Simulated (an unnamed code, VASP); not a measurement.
**One calculation of Sr, two programs**

File INCAR:

```
ALGO = Fast
EDIFF = 1E-6
EDIFFG = -0.005
ENCUT = 600
GGA = PS
IBRION = 2
ISIF = 3
ISMEAR = 0
LASPH = T
LCHARG = F
LREAL = F
LWAVE = F
NELM = 80
NSW = 100
PREC = Accurate
SIGMA = 0.1
```

Contents of KPOINTS:

```
k-points
0
Gamma
  12 12 6
```

Contents of POSCAR:

```
Sr
1.0
    4.3011985039      0.0000000000      0.0000000000
   -2.1505992519      3.7249471711      0.0000000000
    0.0000000000      0.0000000000      7.0445570100
Sr
2
Direct
    0.3333333300      0.6666666700      0.2500000000
    0.6666666700      0.3333333300      0.7500000000
```

Input for the unnamed code:

```yaml
crystal:
  lattice:
    - [4.3011985039, 0.0, 0.0]
    - [-2.1505992519, 3.7249471711, 0.0]
    - [0.0, 0.0, 7.04455701]
  atoms:
    - { symbol: Sr, position: [0.33333333, 0.66666667, 0.25] }
    - { symbol: Sr, position: [0.66666667, 0.33333333, 0.75] }
basis:
  ecutwfc: 420
kpoints:
  mp_grid: { grid: [12, 12, 6] }
hamiltonian:
  xc: pbesol
scf:
  occupations: { method: gaussian, width: 0.1 }
output:
  forces: true
  stress: true
  eigenvalues: true
relax:
  adjacent_minimum: "off"
  f_tol: 0.005
  max_steps: 80
  cell: { stress_tol: 0.05 }
```

Alike in both runs: task relaxation of cell and atoms; functional PBEsol; k mesh 12 × 12 × 6; occupations gaussian, width 0.1 eV; no spin polarisation.

|  | VASP | unnamed code |
| --- | --- | --- |
| version | VASP 6.6.1 | unnamed code |
| potentials or method | VASP PAW PBE potentials, release 64 (Sr_sv) | scalar-relativistic, plane waves, PAW |
| plane-wave cutoff (eV) | 600 | 420 |
| valence electrons in the cell | 20 | 20 |

|  | VASP | unnamed code | unnamed code less VASP |
| --- | --- | --- | --- |
| gap on the k mesh at the Fermi level, each at its own relaxed structure (eV) | none | none | - |
| relaxed volume (Å³/atom) | 52.42 | 52.21 | -0.214 |
| relaxed length of the cell vector where the two differ most in proportion (Å) | 4.195 | 4.189 | -0.0067 |

VASP's potentials were made for PBE, not for PBEsol. A gap of «none» marks a metal or a gap that the smearing closes.
